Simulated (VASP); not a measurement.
# V (Pm-3m) in VASP: a series of runs

The runs below take V through single point, relaxation of cell and atoms, with revPBE.

Everything below comes from runs of VASP 6.6.1. Logs are shortened: lines on timing, memory, paths and dates and some standing lists are left out, and cuts for length are marked.

## (1) The cell of the first run

Symmetry: Pm-3m, No. 221, cubic system. The conventional cell has a = 2.463 Å, b = 2.463 Å, c = 2.463 Å, α = 90.00°, β = 90.00°, γ = 90.00°. Within 3.3 Å of V (site symmetry m-3m) lie 6 V at 2.46 Å.

This isn't the form of V at room conditions, which is bcc.

## (2) Single point, revPBE

The input, INCAR:

```
SYSTEM = V
PREC = Accurate
ENCUT = 500
EDIFF = 1E-6
ISMEAR = -1
SIGMA = 0.1
LREAL = .False.
LASPH = .True.
NELM = 120
ALGO = Normal
ISIF = 2
LWAVE = .False.
LCHARG = .True.
GGA = RE
LELF = .True.
LVHAR = .True.
NBANDS = 12
GGA_COMPAT = .False.
```

The input, KPOINTS:

```
regular mesh
0
Gamma
  13 13 13
  0 0 0
```

The input, POSCAR:

```
V
1.0
    2.4634278862      0.0000000000      0.0000000000
    0.0000000000      2.4634278862      0.0000000000
    0.0000000000      0.0000000000      2.4634278862
V
1
Direct
    0.0000000000      0.0000000000      0.0000000000
```

Potentials or basis: VASP PAW PBE potentials, release 64 (V_sv).

Run with:

```
$ cat potpaw_PBE.64/V_sv/POTCAR > POTCAR
$ mpirun -np 1 vasp_std > vasp.out
```

OUTCAR:

```text
SYSTEM = V
   PREC = Accurate
   ENCUT = 500
   EDIFF = 1E-6
   ISMEAR = -1
   LREAL = .False.
   LASPH = .True.
   NELM = 120
   ISIF = 2
   GGA = RE

 ion  position               nearest neighbor table
   1  0.000  0.000  0.000-

  LATTYP: Found a simple cubic cell.
 ALAT       =     2.4634278862

  Lattice vectors:

 A1 = (   2.4634278862,   0.0000000000,   0.0000000000)
 A2 = (   0.0000000000,   2.4634278862,   0.0000000000)
 A3 = (   0.0000000000,   0.0000000000,   2.4634278862)

Analysis of symmetry for initial positions (statically):
=====================================================================
 Subroutine PRICEL returns:
 Original cell was already a primitive cell.

 Routine SETGRP: Setting up the symmetry group for a
 simple cubic supercell.

 Subroutine GETGRP returns: Found 48 space group operations
 (whereof 48 operations were pure point group operations)
 out of a pool of 48 trial point group operations.

The static configuration has the point symmetry O_h .

Analysis of symmetry for dynamics (positions and initial velocities):
=====================================================================
 Subroutine PRICEL returns:
 Original cell was already a primitive cell.

 Routine SETGRP: Setting up the symmetry group for a
 simple cubic supercell.

 Subroutine GETGRP returns: Found 48 space group operations
 (whereof 48 operations were pure point group operations)
 out of a pool of 48 trial point group operations.

The dynamic configuration has the point symmetry O_h .

 Subroutine INISYM returns: Found 48 space group operations
 (whereof 48 operations are pure point group operations),
 and found     1 'primitive' translations

----------------------------------------------------------------------------------------

                                     Primitive cell

  volume of cell :      14.9493

  direct lattice vectors                    reciprocal lattice vectors
     2.463427886  0.000000000  0.000000000     0.405938410  0.000000000  0.000000000
     0.000000000  2.463427886  0.000000000     0.000000000  0.405938410  0.000000000
     0.000000000  0.000000000  2.463427886     0.000000000  0.000000000  0.405938410

  length of vectors
     2.463427886  2.463427886  2.463427886     0.405938410  0.405938410  0.405938410

  position of ions in fractional coordinates (direct lattice)
     0.000000000  0.000000000  0.000000000

  ion indices of the primitive-cell ions
   primitive index   ion index
                 1           1

----------------------------------------------------------------------------------------

 KPOINTS: regular mesh

Automatic generation of k-mesh.
 Grid dimensions read from file:
 generate k-points for:   13   13   13

 Generating k-lattice:

  Cartesian coordinates                     Fractional coordinates (reciprocal lattice)
     0.031226032  0.000000000  0.000000000     0.076923077  0.000000000  0.000000000
     0.000000000  0.031226032  0.000000000     0.000000000  0.076923077  0.000000000
     0.000000000  0.000000000  0.031226032     0.000000000  0.000000000  0.076923077

  Length of vectors
     0.031226032  0.031226032  0.031226032

  Shift w.r.t. Gamma in fractional coordinates (k-lattice)
     0.000000000  0.000000000  0.000000000

 Subroutine IBZKPT returns following result:
 ===========================================

 Found     84 irreducible k-points:

 Following reciprocal coordinates:
            Coordinates               Weight
  0.000000  0.000000  0.000000      1.000000
  0.076923  0.000000  0.000000      6.000000
  0.153846  0.000000  0.000000      6.000000
  0.230769  0.000000  0.000000      6.000000
  0.307692  0.000000  0.000000      6.000000
  0.384615  0.000000  0.000000      6.000000
[... 16 lines left out ...]
  0.307692  0.307692  0.000000     12.000000
  0.384615  0.307692  0.000000     24.000000
 [... further k-points ...]
   k-points           NKPTS =     84   k-points in BZ     NKDIM =     84   number of bands    NBANDS=     12
   number of dos      NEDOS =    301   number of ions     NIONS =      1
   total plane-waves  NPLWV =   5832
   dimension x,y,z NGX =    18 NGY =   18 NGZ =   18
   dimension x,y,z NGXF=    36 NGYF=   36 NGZF=   36
   ions per type =               1
   NGX,Y,Z   is equivalent  to a cutoff of  12.15, 12.15, 12.15 a.u.
   NGXF,Y,Z  is equivalent  to a cutoff of  24.29, 24.29, 24.29 a.u.
 SYSTEM =  V
   PREC   = accura    normal or accurate (medium, high low for compatibility)
   ISTART =      0    job   : 0-new  1-cont  2-samecut
   ICHARG =      2    charge: 1-file 2-atom 10-const
   ISPIN  =      1    spin polarized calculation?
   LNONCOLLINEAR =      F non collinear calculations
   LSORBIT =      F    spin-orbit coupling
   LASPH  =      T    aspherical Exc in radial PAW
   ENCUT  =  500.0 eV  36.75 Ry    6.06 a.u.   4.49  4.49  4.49*2*pi/ulx,y,z
   NELM   =    120;   NELMIN=  2; NELMDL= -5     # of ELM steps
   EDIFF  = 0.1E-05   stopping-criterion for ELM
   LREAL  =      F    real-space projection
   EDIFFG = 0.1E-04   stopping-criterion for IOM
   NSW    =      0    number of steps for IOM
   IBRION =     -1    ionic relax: 0-MD 1-quasi-New 2-CG
   NFREE  =      0    steps in history (QN), initial steepest desc. (CG)
   ISIF   =      2    stress and relaxation
   ISYM   =      2    0-nonsym 1-usesym 2-fastsym
   POTIM  = 0.5000    time-step for ionic-motion
   TEBEG  =    0.0;   TEEND  =   0.0 temperature during run
   PSTRESS=    0.0 pullay stress
   NELECT =      13.0000    total number of electrons
   NUPDOWN=      -1.0000    fix difference up-down
   EMIN   =  10.00;   EMAX   =-10.00  energy-range for DOS
   EFERMI =   0.00;   METHOD = LEGACY
   ISMEAR =    -1;   SIGMA  =   0.10  broadening in eV -4-tet -1-fermi 0-gaus
   EFERMI_NEDOS =   21; number of points for ismear=-14 and -15
   IALGO  =     38    algorithm
   IMIX   =      4    mixing-type and parameters
     AMIX     =   0.40;   BMIX     =  1.00
     AMIX_MAG =   1.60;   BMIX_MAG =  1.00
  volume/ion in A,a.u.               =      14.95       100.88
  Fermi-wavevector in a.u.,A,eV,Ry     =   1.562606  2.952897 33.221847  2.441737
  Thomas-Fermi vector in A             =   2.665500
   LORBIT       =      0    0 simple, 1 ext, 2 COOP (PROOUT), +10 PAW based schemes
   GGA     = RE    functional components
   LHFCALC =     F    Hartree Fock is set to
   AEXX    =    0.0000 exact exchange contribution
   IVDW    =     0    specifies the selected vdW correction
   LEPSILON=     F    determine dielectric tensor
   LRPA    =     F    only Hartree local field effects (RPA)
 non-spin polarized calculation
  energy-cutoff  :      500.00
  volume of cell :       14.95
 maximum number of plane-waves:       392
 NGX is ok and might be reduce to    18

 number of electron      12.9999991 magnetization

 Free energy of the ion-electron system (eV)
  ---------------------------------------------------
  ext. energy  EPLUGINS =         0.00000000
  ---------------------------------------------------
  free energy    TOTEN  =        -7.79405535 eV

  energy without entropy =       -7.75070835  energy(sigma->0) =       -7.77238185

 E-fermi :   8.7509     XC(G=0): -12.1479

 val. band max:        8.7031283851   @ k =   0.3846   0.3846   0.2308
 cond. band min:       8.7740567563   @ k =   0.4615   0.3077   0.2308
 fundamental gap:      0.0709283712
 Fermi energy:         8.7509441367

 k-point     1 :       0.0000    0.0000    0.0000
  band No.  band energies     occupation
      1     -55.2645      2.00000
      2     -28.4993      2.00000
      3     -28.4993      2.00000
      4     -28.4993      2.00000
      5       2.4010      2.00000
      6       6.6293      2.00000
      7       6.6293      2.00000
      8      12.1543      0.00000
      9      12.1543      0.00000
     10      12.1543      0.00000
     11      26.7712      0.00000
     12      26.7712      0.00000

 k-point     2 :       0.0769    0.0000    0.0000
  band No.  band energies     occupation
      1     -55.2559      2.00000
      2     -28.5583      2.00000
      3     -28.4943      2.00000
      4     -28.4943      2.00000
      5       2.5738      2.00000
      6       6.6690      2.00000
      7       6.7563      2.00000
      8      12.0238      0.00000
      9      12.0238      0.00000
     10      12.1642      0.00000
     11      25.3618      0.00000
     12      27.0396      0.00000

 k-point     3 :       0.1538    0.0000    0.0000
  band No.  band energies     occupation
      1     -55.2318      2.00000
      2     -28.7205      2.00000
      3     -28.4803      2.00000
      4     -28.4803      2.00000
      5       3.0683      2.00000
      6       6.7808      2.00000
      7       7.1150      2.00000
      8      11.6781      0.00000
      9      11.6781      0.00000
     10      12.1916      0.00000
     11      22.9308      0.00000
     12      27.8005      0.00000
[... 286 lines left out ...]
 k-point    23 :       0.3077    0.3077    0.0000
  band No.  band energies     occupation
      1     -55.0612      2.00000
      2     -29.1047      2.00000
      3     -29.0772      2.00000
      4     -28.3824      2.00000
      5       5.9084      2.00000
      6       7.4981      1.99999
      7       9.7544      0.00009
      8      10.8117      0.00000
      9      10.9426      0.00000
     10      11.1095      0.00000
     11      18.9863      0.00000
     12      22.3170      0.00000

 k-point    24 :       0.3846    0.3077    0.0000
  band No.  band energies     occupation
      1     -55.0317      2.00000
      2     -29.2741      2.00000
      3     -29.0647      2.00000
      4     -28.3656      2.00000
      5       5.9976      2.00000
      6       7.5570      1.99999
      7      10.1787      0.00000
      8      10.6961      0.00000
      9      11.1072      0.00000
     10      11.8004      0.00000
     11      17.5935      0.00000
     12      22.6577      0.00000

 [... further k-points ...]

------------------------ aborting loop because EDIFF is reached ----------------------------------------

  FORCE on cell =-STRESS in cart. coord.  units (eV):
  Direction    XX          YY          ZZ          XY          YZ          ZX
  --------------------------------------------------------------------------------------
  -------------------------------------------------------------------------------------
  Total        0.0212418      0.0212418      0.0212418      0.0000000      0.0000000      0.0000000
  in kB        2.2765736      2.2765736      2.2765736      0.0000000      0.0000000      0.0000000
  external PRESSURE =       2.2765736 kB  Pullay stress =       0.0000000 kB

 VOLUME and BASIS-vectors are now :
 -----------------------------------------------------------------------------
  energy-cutoff  :      500.00
  volume of cell :       14.95
      direct lattice vectors                 reciprocal lattice vectors
     2.463427886  0.000000000  0.000000000     0.405938410  0.000000000  0.000000000
     0.000000000  2.463427886  0.000000000     0.000000000  0.405938410  0.000000000
     0.000000000  0.000000000  2.463427886     0.000000000  0.000000000  0.405938410

 POSITION                                       TOTAL-FORCE (eV/Angst)
 -----------------------------------------------------------------------------------
      0.00000      0.00000      0.00000         0.000000      0.000000      0.000000
 -----------------------------------------------------------------------------------
    total drift:                                0.000000      0.000000      0.000000

  FREE ENERGIE OF THE ION-ELECTRON SYSTEM (eV)
  ---------------------------------------------------
  free  energy   TOTEN  =        -7.7940553508 eV

  energy  without entropy=       -7.7507083506  energy(sigma->0) =       -7.77238185
```

Run time: 13 s. Hardware: 1 thread of Intel Xeon 8259CL, shared host; peak memory 0.13 GiB.

What came out:

```yaml
Free_energy: -7.7941 eV
Pressure: 0.2 GPa
Band_gap_on_the_k_mesh: zero (an odd number of electrons rules out a gap without spin polarisation)
```

Caveat: the PAW data sets were made with another functional, which shifts forces and pressure a little.

## (3) Relaxation of cell and atoms, revPBE

The input, INCAR:

```
SYSTEM = V
  PREC = Accurate
  ENCUT = 500
  EDIFF = 1E-7
  ISMEAR = -1
  SIGMA = 0.1
  LREAL = .FALSE.
  LASPH = .TRUE.
  NELM = 120
  ALGO = Normal
  ISIF = 3
  LWAVE = .FALSE.
  LCHARG = .FALSE.
  GGA = RE
  IBRION = 2
  NSW = 80
  EDIFFG = -0.01
  GGA_COMPAT = .FALSE.
  NELMIN = 4
```

The input, KPOINTS:

```
regular mesh
0
G
  13 13 13
  0 0 0
```

The input, POSCAR:

```
V
1.0
    2.4625196618      0.0000000000      0.0000000000
    0.0000000000      2.4625196618      0.0000000000
    0.0000000000      0.0000000000      2.4625196618
V
1
Direct
    0.0000000000      0.0000000000      0.0000000000
```

Potentials or basis: VASP PAW PBE potentials, release 64 (V_sv).

Run with:

```
$ cat potpaw_PBE.64/V_sv/POTCAR > POTCAR
$ mpirun -np 1 vasp_std > vasp.out
```

Wall time 20 s (1 thread of Intel Xeon 8259CL, shared host); peak memory 0.13 GiB.

It converged, with:

```yaml
Free_energy: -7.7941 eV
Relaxed_volume: 14.97 Å³/atom
Relaxed_cell: a = 2.465 Å, b = 2.465 Å, c = 2.465 Å, α = 90.00°, β = 90.00°, γ = 90.00°
Space_group_after_relaxing_to_0.1_Å: Pm-3m (No. 221)
Energy_gained_by_relaxing: 0.0 meV/atom
Ionic_steps: 3
Pressure_after_relaxing: 0.0 GPa
Band_gap_on_the_k_mesh: zero (an odd number of electrons rules out a gap without spin polarisation)
```

Final structure:
```
CELL_PARAMETERS angstrom
2.46477 0.00000 0.00000
0.00000 2.46477 0.00000
0.00000 0.00000 2.46477
ATOMIC_POSITIONS crystal
V 0.00000 0.00000 0.00000
```

Levels at points of the mesh, in eV from the Fermi level:
```
           k point  band 5  band 6  band 7  band 8  band 9  band 10
(0.00, 0.00, 0.00)   -6.35   -2.12   -2.12    3.40    3.40     3.40
```

Caveat: the PAW data sets were made with another functional, which shifts forces and pressure a little.

The gap in the log of VASP goes by the Fermi energy; the results here count the filled bands.